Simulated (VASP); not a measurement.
# Ag (Fm-3m) in VASP: elastic constants with PBE

Aim: the elastic constants of Ag with PBE.

Everything below comes from runs of VASP 6.6.1. Logs are shortened: lines on timing, memory, paths and dates and some standing lists are left out, and cuts for length are marked.

### 1 The cell of the first run

It takes space group Fm-3m (No. 225, cubic). The conventional cell has a = 4.148 Å, b = 4.148 Å, c = 4.148 Å, α = 90.00°, β = 90.00°, γ = 90.00°. Within 3.9 Å of Ag (site symmetry m-3m) lie 12 Ag at 2.93 Å.

### 2 Elastic constants, PBE

INCAR

```
SYSTEM = Ag
PREC = Accurate
ENCUT = 600
EDIFF = 1E-8
ISMEAR = -1
SIGMA = 0.15
LREAL = .FALSE.
LASPH = .TRUE.
NELM = 60
ALGO = Fast
ISIF = 3
LWAVE = .FALSE.
LCHARG = .FALSE.
GGA = PE
IBRION = 6
NFREE = 2
POTIM = 0.015
NSW = 1
```

KPOINTS

```
Automatic mesh
0
G
  20 20 20
  0 0 0
```

POSCAR

```
Ag
1.0
    0.0000000000      2.0741718133      2.0741718133
    2.0741718133      0.0000000000      2.0741718133
    2.0741718133      2.0741718133      0.0000000000
Ag
1
Direct
    0.0000000000      0.0000000000      0.0000000000
```

Potentials or basis: VASP PAW PBE potentials, release 64 (Ag).

Launch:

```console
$ cat potpaw_PBE.64/Ag/POTCAR > POTCAR
$ mpirun -np 1 vasp_std > vasp.out
```

OUTCAR:

```text
SYSTEM = Ag
   PREC = Accurate
   ENCUT = 600
   EDIFF = 1E-8
   ISMEAR = -1
   LREAL = .FALSE.
   LASPH = .TRUE.
   NELM = 60
   ISIF = 3
   GGA = PE
   IBRION = 6
   NFREE = 2
   POTIM = 0.015
   NSW = 1

 ion  position               nearest neighbor table
   1  0.000  0.000  0.000-

  LATTYP: Found a face centered cubic cell.
 ALAT       =     4.1483436266

  Lattice vectors:

 A1 = (   0.0000000000,   2.0741718133,   2.0741718133)
 A2 = (   2.0741718133,   0.0000000000,   2.0741718133)
 A3 = (   2.0741718133,   2.0741718133,   0.0000000000)

Analysis of symmetry for initial positions (statically):
=====================================================================
 Subroutine PRICEL returns:
 Original cell was already a primitive cell.

 Routine SETGRP: Setting up the symmetry group for a
 face centered cubic supercell.

 Subroutine GETGRP returns: Found 48 space group operations
 (whereof 48 operations were pure point group operations)
 out of a pool of 48 trial point group operations.

The static configuration has the point symmetry O_h .

Analysis of symmetry for dynamics (positions and initial velocities):
=====================================================================
 Subroutine PRICEL returns:
 Original cell was already a primitive cell.

 Routine SETGRP: Setting up the symmetry group for a
 face centered cubic supercell.

 Subroutine GETGRP returns: Found 48 space group operations
 (whereof 48 operations were pure point group operations)
 out of a pool of 48 trial point group operations.

The dynamic configuration has the point symmetry O_h .

 Subroutine INISYM returns: Found 48 space group operations
 (whereof 48 operations are pure point group operations),
 and found     1 'primitive' translations

----------------------------------------------------------------------------------------

                                     Primitive cell

  volume of cell :      17.8470

  direct lattice vectors                    reciprocal lattice vectors
     0.000000000  2.074171813  2.074171813    -0.241060069  0.241060069  0.241060069
     2.074171813  0.000000000  2.074171813     0.241060069 -0.241060069  0.241060069
     2.074171813  2.074171813  0.000000000     0.241060069  0.241060069 -0.241060069

  length of vectors
     2.933321909  2.933321909  2.933321909     0.417528287  0.417528287  0.417528287

  position of ions in fractional coordinates (direct lattice)
     0.000000000  0.000000000  0.000000000

  ion indices of the primitive-cell ions
   primitive index   ion index
                 1           1

----------------------------------------------------------------------------------------

 KPOINTS: Automatic mesh

Automatic generation of k-mesh.
 Grid dimensions read from file:
 generate k-points for:   20   20   20

 Generating k-lattice:

  Cartesian coordinates                     Fractional coordinates (reciprocal lattice)
    -0.012053003  0.012053003  0.012053003     0.050000000  0.000000000  0.000000000
     0.012053003 -0.012053003  0.012053003     0.000000000  0.050000000  0.000000000
     0.012053003  0.012053003 -0.012053003     0.000000000  0.000000000  0.050000000

  Length of vectors
     0.020876414  0.020876414  0.020876414

  Shift w.r.t. Gamma in fractional coordinates (k-lattice)
     0.000000000  0.000000000  0.000000000

 Subroutine IBZKPT returns following result:
[... 89 lines left out ...]

 number of electron      11.0000000 magnetization

 Free energy of the ion-electron system (eV)
  ---------------------------------------------------
  ext. energy  EPLUGINS =         0.00000000
  ---------------------------------------------------
  free energy    TOTEN  =        -2.72844570 eV

  energy without entropy =       -2.70989239  energy(sigma->0) =       -2.71916904

------------------------ aborting loop because EDIFF is reached ----------------------------------------

  FORCE on cell =-STRESS in cart. coord.  units (eV):
  Direction    XX          YY          ZZ          XY          YZ          ZX
  --------------------------------------------------------------------------------------
  -------------------------------------------------------------------------------------
  Total       -0.0130063     -0.0130063     -0.0130063      0.0000000     -0.0000000      0.0000000
  in kB       -1.1676156     -1.1676156     -1.1676156      0.0000000     -0.0000000      0.0000000
  external PRESSURE =      -1.1676156 kB  Pullay stress =       0.0000000 kB
[... 86 lines left out ...]
  FREE ENERGIE OF THE ION-ELECTRON SYSTEM (eV)
  ---------------------------------------------------
  free  energy   TOTEN  =        -2.7272172063 eV

  energy  without entropy=       -2.7088282097  energy(sigma->0) =       -2.71802271

[... ionic steps 4 to 12 ...]

--------------------------------------- Ionic step       13  -------------------------------------------

 number of electron      11.0000000 magnetization

------------------------ aborting loop because EDIFF is reached ----------------------------------------
[... 65 lines left out ...]
--------------------------------------- Ionic step       15  -------------------------------------------

 number of electron      11.0000000 magnetization

 Free energy of the ion-electron system (eV)
  ---------------------------------------------------
  ext. energy  EPLUGINS =         0.00000000
  ---------------------------------------------------
  free energy    TOTEN  =        -2.72844578 eV

  energy without entropy =       -2.70989240  energy(sigma->0) =       -2.71916909

 E-fermi :   7.8375     XC(G=0): -11.9395

 val. band max:        7.7381735257   @ k =   0.4500   0.4000   0.0500
 cond. band min:       7.8383596845   @ k =   0.5000   0.3000   0.1000
 fundamental gap:      0.1001861587
 Fermi energy:         7.8375185389

 k-point     1 :       0.0000    0.0000    0.0000
  band No.  band energies     occupation
      1       0.3730      2.00000
      2       3.1642      2.00000
      3       3.1642      2.00000
      4       3.1642      2.00000
      5       4.1171      2.00000
      6       4.1171      2.00000
      7      23.7293      0.00000
      8      27.0377      0.00000
      9      27.0377      0.00000
[... 265 lines left out ...]
 k-point    24 :      -0.3500    0.0500    0.0000
  band No.  band energies     occupation
      1       1.8250      2.00000
      2       3.2160      2.00000
      3       3.2534      2.00000
      4       4.4414      2.00000
      5       4.5292      2.00000
      6       5.5837      2.00000
      7      14.3600      0.00000
      8      23.2112      0.00000
      9      24.9143      0.00000

 [... further k-points ...]
[... 5 lines left out ...]
  --------------------------------------------------------------------------------------
  -------------------------------------------------------------------------------------
  Total       -0.0146374     -0.0146374     -0.0146374     -0.0000000      0.0000000      0.0000000
  in kB       -1.3140412     -1.3140412     -1.3140412     -0.0000000      0.0000000      0.0000000
  external PRESSURE =      -1.3140412 kB  Pullay stress =       0.0000000 kB
[... 16 lines left out ...]
  FREE ENERGIE OF THE ION-ELECTRON SYSTEM (eV)
  ---------------------------------------------------
  free  energy   TOTEN  =        -2.7284457792 eV

  energy  without entropy=       -2.7098923956  energy(sigma->0) =       -2.71916909

 INTERNAL STRAIN TENSORS FROM STRAINED CELLS
 ============================================

 INTERNAL STRAIN TENSOR FOR ION    1 for displacements in x,y,z  (eV/Angst):
          X           Y           Z          XY          YZ          ZX
  --------------------------------------------------------------------------------
  x     0.00000     0.00000    -0.00000    -0.00000     0.00000     0.00000
  y    -0.00000    -0.00000     0.00000    -0.00000     0.00000     0.00000
  z    -0.00000     0.00000     0.00000    -0.00000     0.00000    -0.00000

 INTERNAL STRAIN TENSORS FROM DISPLACED ATOMS
 ============================================

 INTERNAL STRAIN TENSOR FOR ION    1 for displacements in x,y,z  (eV/Angst):
          X           Y           Z          XY          YZ          ZX
  --------------------------------------------------------------------------------
  x     0.00000     0.00000     0.00000     0.00000     0.00000     0.00000
  y     0.00000     0.00000     0.00000     0.00000     0.00000     0.00000
  z     0.00000     0.00000     0.00000     0.00000     0.00000     0.00000

 Eigenvectors and eigenvalues of the dynamical matrix
 ----------------------------------------------------

   1 f/i=    0.000000 THz     0.000000 2PiTHz    0.000000 cm-1     0.000000 meV
             X         Y         Z           dx          dy          dz
      0.000000  0.000000  0.000000    -0.923888   -0.382663    0.000000

   2 f/i=    0.000000 THz     0.000000 2PiTHz    0.000000 cm-1     0.000000 meV
             X         Y         Z           dx          dy          dz
      0.000000  0.000000  0.000000     0.000000    0.000000    1.000000

   3 f/i=    0.000000 THz     0.000000 2PiTHz    0.000000 cm-1     0.000000 meV
             X         Y         Z           dx          dy          dz
      0.000000  0.000000  0.000000     0.382663   -0.923888    0.000000

--------------------------------------------------------------------------------------------------------

 ELASTIC MODULI CONTR FROM IONIC RELAXATION (kBar)
 Direction    XX          YY          ZZ          XY          YZ          ZX
 --------------------------------------------------------------------------------
 XX           0.0000      0.0000      0.0000      0.0000      0.0000      0.0000
 YY           0.0000      0.0000      0.0000      0.0000      0.0000      0.0000
 ZZ           0.0000      0.0000      0.0000      0.0000      0.0000      0.0000
 XY           0.0000      0.0000      0.0000      0.0000      0.0000      0.0000
 YZ           0.0000      0.0000      0.0000      0.0000      0.0000      0.0000
 ZX           0.0000      0.0000      0.0000      0.0000      0.0000      0.0000
 --------------------------------------------------------------------------------

 TOTAL ELASTIC MODULI (kBar)
 Direction    XX          YY          ZZ          XY          YZ          ZX
 --------------------------------------------------------------------------------
 XX        1126.7443    792.5401    792.5401      0.0000      0.0000     -0.0000
 YY         792.5401   1126.7443    792.5401     -0.0000      0.0000      0.0000
 ZZ         792.5401    792.5401   1126.7443      0.0000      0.0000     -0.0000
 XY           0.0000     -0.0000      0.0000    454.2345      0.0000      0.0000
 YZ           0.0000      0.0000      0.0000      0.0000    454.2345      0.0000
 ZX          -0.0000      0.0000     -0.0000      0.0000      0.0000    454.2345
 --------------------------------------------------------------------------------
```

Wall time 15 min (1 thread of Intel Xeon 6975P-C (Granite Rapids), shared host); peak memory 0.85 GiB.

What came out:

| Property | Result |
| --- | --- |
| Elastic constants C11, C12, C44 | 113, 79, 45 GPa |
| Voigt bulk modulus | 90 GPa |

Elastic tensor in Voigt notation (GPa, in the Cartesian axes of the cell as first typed):
```
113  79  79   0   0   0
 79 113  79   0   0   0
 79  79 113   0   0   0
  0   0   0  45   0   0
  0   0   0   0  45   0
  0   0   0   0   0  45
```

Clamped-ion elastic tensor (GPa):
```
113  79  79   0   0   0
 79 113  79   0   0   0
 79  79 113   0   0   0
  0   0   0  45   0   0
  0   0   0   0  45   0
  0   0   0   0   0  45
```
